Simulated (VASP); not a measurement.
# ZrS (Fmmm) in VASP: a series of runs

Runs on ZrS. Level: PBEsol. Tasks: single point.

Program: VASP 6.6.1. These are calculated values, not measurements. Logs are shortened: lines on timing, memory, paths and dates and some standing lists are left out, and cuts for length are marked.

## (1) The cell of the first run

It takes space group Fmmm (No. 69, orthorhombic). The conventional cell has a = 5.171 Å, b = 5.250 Å, c = 5.329 Å, α = 90.00°, β = 90.00°, γ = 90.00°. Zr (site symmetry mmm) has 6 S at 2.59 to 2.66 Å within 3.4 Å. S (site symmetry mmm) has 6 Zr at 2.59 to 2.66 Å within 3.4 Å.

## (2) Single point, PBEsol (strain +0.0150 x Voigt [1, -1, 0, 0, 0, 0])

File INCAR:

```
PREC     = Accurate       # precision mode
ENCUT    = 520            # plane-wave cutoff, eV
EDIFF    = 1E-7           # SCF threshold, eV
ISMEAR   = 0              # smearing method
SIGMA    = 0.15           # smearing width, eV
LREAL    = F              # projectors in reciprocal space
LASPH    = T              # aspherical terms in the spheres
NELM     = 60             # most SCF steps
ALGO     = Fast           # electronic algorithm
ISIF     = 2              # what is computed and relaxed
LWAVE    = F              # write WAVECAR
LCHARG   = F              # write CHGCAR
GGA      = PS             # functional
NBANDS   = 16             # bands
```

File KPOINTS:

```
regular mesh
0
Gamma
  16 16 16
```

File POSCAR:

```
ZrS
1.0
    0.0000000000      2.5856250000      2.6250000000
    2.6643750000      0.0000000000      2.6250000000
    2.6643750000      2.5856250000      0.0000000000
Zr S
1 1
Direct
    0.0000000000      0.0000000000      0.0000000000
    0.5000000000      0.5000000000      0.5000000000
```

Potentials or basis: VASP PAW PBE potentials, release 64 (Zr_sv, S).

Command:

```console
$ cat potpaw_PBE.64/Zr_sv/POTCAR potpaw_PBE.64/S/POTCAR > POTCAR
$ mpirun -np 1 vasp_std > vasp.out
```

OUTCAR:

```text
PREC = Accurate
   ENCUT = 520
   EDIFF = 1E-7
   ISMEAR = 0
   LREAL = F
   LASPH = T
   NELM = 60
   ISIF = 2
   GGA = PS

 ion  position               nearest neighbor table
   1  0.000  0.000  0.000-   2 2.59   2 2.59   2 2.62   2 2.62   2 2.66   2 2.66
   2  0.500  0.500  0.500-   1 2.59   1 2.59   1 2.62   1 2.62   1 2.66   1 2.66

  LATTYP: Found a face centered orthorhombic cell.
 ALAT       =     5.1712500000
 B/A-ratio  =     1.0152284264
 C/A-ratio  =     1.0304568528

  Lattice vectors:

 A1 = (  -2.6643750000,   0.0000000000,  -2.6250000000)
 A2 = (  -2.6643750000,   2.5856250000,   0.0000000000)
 A3 = (   0.0000000000,   2.5856250000,  -2.6250000000)

Analysis of symmetry for initial positions (statically):
=====================================================================
 Subroutine PRICEL returns:
 Original cell was already a primitive cell.

 Routine SETGRP: Setting up the symmetry group for a
 face centered orthorhombic supercell.

 Subroutine GETGRP returns: Found  8 space group operations
 (whereof  8 operations were pure point group operations)
 out of a pool of  8 trial point group operations.

The static configuration has the point symmetry D_2h.

Analysis of symmetry for dynamics (positions and initial velocities):
=====================================================================
 Subroutine PRICEL returns:
 Original cell was already a primitive cell.

 Routine SETGRP: Setting up the symmetry group for a
 face centered orthorhombic supercell.

 Subroutine GETGRP returns: Found  8 space group operations
 (whereof  8 operations were pure point group operations)
 out of a pool of  8 trial point group operations.

The dynamic configuration has the point symmetry D_2h.

 Subroutine INISYM returns: Found  8 space group operations
 (whereof  8 operations are pure point group operations),
 and found     1 'primitive' translations

----------------------------------------------------------------------------------------

                                     Primitive cell

  volume of cell :      36.1676

  direct lattice vectors                    reciprocal lattice vectors
     0.000000000  2.585625000  2.625000000    -0.187661271  0.193376843  0.190476190
     2.664375000  0.000000000  2.625000000     0.187661271 -0.193376843  0.190476190
     2.664375000  2.585625000  0.000000000     0.187661271  0.193376843 -0.190476190

  length of vectors
     3.684573468  3.740256561  3.712728213     0.329988690  0.329988690  0.329988690

  position of ions in fractional coordinates (direct lattice)
     0.000000000  0.000000000  0.000000000
     0.500000000  0.500000000  0.500000000

  ion indices of the primitive-cell ions
   primitive index   ion index
                 1           1
                 2           2

----------------------------------------------------------------------------------------

 KPOINTS: regular mesh

Automatic generation of k-mesh.
 Grid dimensions read from file:
 generate k-points for:   16   16   16

 Generating k-lattice:

  Cartesian coordinates                     Fractional coordinates (reciprocal lattice)
    -0.011728829  0.012086053  0.011904762     0.062500000  0.000000000  0.000000000
     0.011728829 -0.012086053  0.011904762     0.000000000  0.062500000  0.000000000
     0.011728829  0.012086053 -0.011904762     0.000000000  0.000000000  0.062500000

  Length of vectors
     0.020624293  0.020624293  0.020624293

  Shift w.r.t. Gamma in fractional coordinates (k-lattice)
     0.000000000  0.000000000  0.000000000

 Subroutine IBZKPT returns following result:
 ===========================================

 Found    621 irreducible k-points:

 Following reciprocal coordinates:
            Coordinates               Weight
  0.000000  0.000000  0.000000      1.000000
  0.062500  0.000000  0.000000      8.000000
  0.125000  0.000000  0.000000      8.000000
  0.187500  0.000000  0.000000      8.000000
  0.250000  0.000000  0.000000      8.000000
  0.312500  0.000000  0.000000      8.000000
[... 16 lines left out ...]
 -0.125000  0.062500  0.000000      8.000000
 -0.062500  0.062500  0.000000      4.000000
 [... further k-points ...]
   k-points           NKPTS =    621   k-points in BZ     NKDIM =    621   number of bands    NBANDS=     16
   number of dos      NEDOS =    301   number of ions     NIONS =      2
   total plane-waves  NPLWV =  21952
   dimension x,y,z NGX =    28 NGY =   28 NGZ =   28
   dimension x,y,z NGXF=    56 NGYF=   56 NGZF=   56
   ions per type =               1   1
   NGX,Y,Z   is equivalent  to a cutoff of  12.63, 12.45, 12.54 a.u.
   NGXF,Y,Z  is equivalent  to a cutoff of  25.27, 24.89, 25.08 a.u.
 SYSTEM =  unknown system
   PREC   = accura    normal or accurate (medium, high low for compatibility)
   ISTART =      0    job   : 0-new  1-cont  2-samecut
   ICHARG =      2    charge: 1-file 2-atom 10-const
   ISPIN  =      1    spin polarized calculation?
   LNONCOLLINEAR =      F non collinear calculations
   LSORBIT =      F    spin-orbit coupling
   LASPH  =      T    aspherical Exc in radial PAW
   ENCUT  =  520.0 eV  38.22 Ry    6.18 a.u.   6.85  6.95  6.90*2*pi/ulx,y,z
   NELM   =     60;   NELMIN=  2; NELMDL= -5     # of ELM steps
   EDIFF  = 0.1E-06   stopping-criterion for ELM
   LREAL  =      F    real-space projection
   EDIFFG = 0.1E-05   stopping-criterion for IOM
   NSW    =      0    number of steps for IOM
   IBRION =     -1    ionic relax: 0-MD 1-quasi-New 2-CG
   NFREE  =      0    steps in history (QN), initial steepest desc. (CG)
   ISIF   =      2    stress and relaxation
   ISYM   =      2    0-nonsym 1-usesym 2-fastsym
   POTIM  = 0.5000    time-step for ionic-motion
   TEBEG  =    0.0;   TEEND  =   0.0 temperature during run
   PSTRESS=    0.0 pullay stress
   NELECT =      18.0000    total number of electrons
   NUPDOWN=      -1.0000    fix difference up-down
   EMIN   =  10.00;   EMAX   =-10.00  energy-range for DOS
   EFERMI =   0.00;   METHOD = LEGACY
   ISMEAR =     0;   SIGMA  =   0.15  broadening in eV -4-tet -1-fermi 0-gaus
   EFERMI_NEDOS =   21; number of points for ismear=-14 and -15
   IALGO  =     68    algorithm
   IMIX   =      4    mixing-type and parameters
     AMIX     =   0.40;   BMIX     =  1.00
     AMIX_MAG =   1.60;   BMIX_MAG =  1.00
  volume/ion in A,a.u.               =      18.08       122.04
  Fermi-wavevector in a.u.,A,eV,Ry     =   1.297355  2.451646 22.900385  1.683131
  Thomas-Fermi vector in A             =   2.428753
   LORBIT       =      0    0 simple, 1 ext, 2 COOP (PROOUT), +10 PAW based schemes
   GGA     = PS    functional components
   LHFCALC =     F    Hartree Fock is set to
   AEXX    =    0.0000 exact exchange contribution
   IVDW    =     0    specifies the selected vdW correction
   LEPSILON=     F    determine dielectric tensor
   LRPA    =     F    only Hartree local field effects (RPA)
 non-spin polarized calculation
 RMM-DIIS sequential band-by-band and
 Gauss-broadening in eV      SIGMA  =   0.15
  energy-cutoff  :      520.00
  volume of cell :       36.17
 maximum number of plane-waves:       994
   NGX = 13   NGY = 13   NGZ = 13

 number of electron      18.0000000 magnetization

 Free energy of the ion-electron system (eV)
  ---------------------------------------------------
  ext. energy  EPLUGINS =         0.00000000
  ---------------------------------------------------
  free energy    TOTEN  =       -16.47538211 eV

  energy without entropy =      -16.46114004  energy(sigma->0) =      -16.46826108

 E-fermi :  10.6042     XC(G=0): -11.4606

 val. band max:       10.6003683809   @ k =   0.5000   0.1250   0.1875
 cond. band min:      10.6056535653   @ k =   0.1875   0.0625   0.0625
 fundamental gap:      0.0052851844
 Fermi energy:        10.6041760506

 k-point     1 :       0.0000    0.0000    0.0000
  band No.  band energies     occupation
      1     -39.2773      2.00000
      2     -17.2823      2.00000
      3     -17.2735      2.00000
      4     -17.2654      2.00000
      5      -5.2156      2.00000
      6       7.0576      2.00000
[... 8 lines left out ...]
     15      17.7338      0.00000
     16      22.7982      0.00000

 k-point     2 :       0.0625    0.0000    0.0000
  band No.  band energies     occupation
      1     -39.2763      2.00000
      2     -17.2914      2.00000
      3     -17.2775      2.00000
      4     -17.2688      2.00000
      5      -5.1654      2.00000
      6       6.7681      2.00000
[... 8 lines left out ...]
     15      17.9027      0.00000
     16      22.4746      0.00000

 k-point     3 :       0.1250    0.0000    0.0000
  band No.  band energies     occupation
      1     -39.2734      2.00000
      2     -17.3288      2.00000
      3     -17.2814      2.00000
      4     -17.2738      2.00000
      5      -5.0200      2.00000
      6       6.0579      2.00000
[... 8 lines left out ...]
     15      18.3363      0.00000
     16      21.7292      0.00000

 k-point     4 :       0.1875    0.0000    0.0000
  band No.  band energies     occupation
      1     -39.2692      2.00000
      2     -17.3866      2.00000
      3     -17.2856      2.00000
      4     -17.2801      2.00000
      5      -4.7941      2.00000
      6       5.2265      2.00000
[... 8 lines left out ...]
     15      18.7026      0.00000
     16      21.1556      0.00000
[... 324 lines left out ...]
 k-point    22 :      -0.1875    0.0625    0.0000
  band No.  band energies     occupation
      1     -39.2668      2.00000
      2     -17.4108      2.00000
      3     -17.2980      2.00000
      4     -17.2803      2.00000
      5      -4.6754      2.00000
      6       4.8286      2.00000
[... 8 lines left out ...]
     15      18.7816      0.00000
     16      20.0798      0.00000

 k-point    23 :      -0.1250    0.0625    0.0000
  band No.  band energies     occupation
      1     -39.2713      2.00000
      2     -17.3516      2.00000
      3     -17.2903      2.00000
      4     -17.2754      2.00000
      5      -4.9150      2.00000
      6       5.5825      2.00000
[... 8 lines left out ...]
     15      18.6074      0.00000
     16      20.9384      0.00000

 k-point    24 :      -0.0625    0.0625    0.0000
  band No.  band energies     occupation
      1     -39.2747      2.00000
      2     -17.3096      2.00000
      3     -17.2820      2.00000
      4     -17.2723      2.00000
      5      -5.0843      2.00000
      6       6.2804      2.00000
[... 8 lines left out ...]
     15      18.1639      0.00000
     16      22.2457      0.00000

 [... further k-points ...]

------------------------ aborting loop because EDIFF is reached ----------------------------------------

  FORCE on cell =-STRESS in cart. coord.  units (eV):
  Direction    XX          YY          ZZ          XY          YZ          ZX
  --------------------------------------------------------------------------------------
  -------------------------------------------------------------------------------------
  Total       -2.1226965     -0.4983072     -1.4390362      0.0000000      0.0000000      0.0000000
  in kB      -94.0325665    -22.0743326    -63.7473446      0.0000000      0.0000000      0.0000000
  external PRESSURE =     -59.9514146 kB  Pullay stress =       0.0000000 kB

 VOLUME and BASIS-vectors are now :
 -----------------------------------------------------------------------------
  energy-cutoff  :      520.00
  volume of cell :       36.17
      direct lattice vectors                 reciprocal lattice vectors
     0.000000000  2.585625000  2.625000000    -0.187661271  0.193376843  0.190476190
     2.664375000  0.000000000  2.625000000     0.187661271 -0.193376843  0.190476190
     2.664375000  2.585625000  0.000000000     0.187661271  0.193376843 -0.190476190

 POSITION                                       TOTAL-FORCE (eV/Angst)
 -----------------------------------------------------------------------------------
      0.00000      0.00000      0.00000        -0.000000      0.000000      0.000000
      2.66438      2.58562      2.62500         0.000000     -0.000000      0.000000
 -----------------------------------------------------------------------------------
    total drift:                                0.000000      0.000000      0.000000

  FREE ENERGIE OF THE ION-ELECTRON SYSTEM (eV)
  ---------------------------------------------------
  free  energy   TOTEN  =       -16.4753821147 eV

  energy  without entropy=      -16.4611400408  energy(sigma->0) =      -16.46826108
```

Run time: 7.7 min. Hardware: 1 thread of Oxide Virtual Turin-like, shared host; peak memory 0.41 GiB.

What came out:

```
Free energy            : -16.4754 eV
Pressure               : -6.0 GPa
Band gap on the k mesh : zero (bands 9 and 10 overlap by 2.78 eV)
```

Stress tensor (GPa, compression positive):
```
-9.40  0.00  0.00
 0.00 -2.21  0.00
 0.00  0.00 -6.37
```

Caveat: the cell differs from its parent crystal (strain +0.0150 x Voigt [1, -1, 0, 0, 0, 0]); the stress differs along the axes, from -9 to -2 GPa; the PAW data sets were made with another functional, which shifts forces and pressure a little.

(Continued in part 2 of 2.)
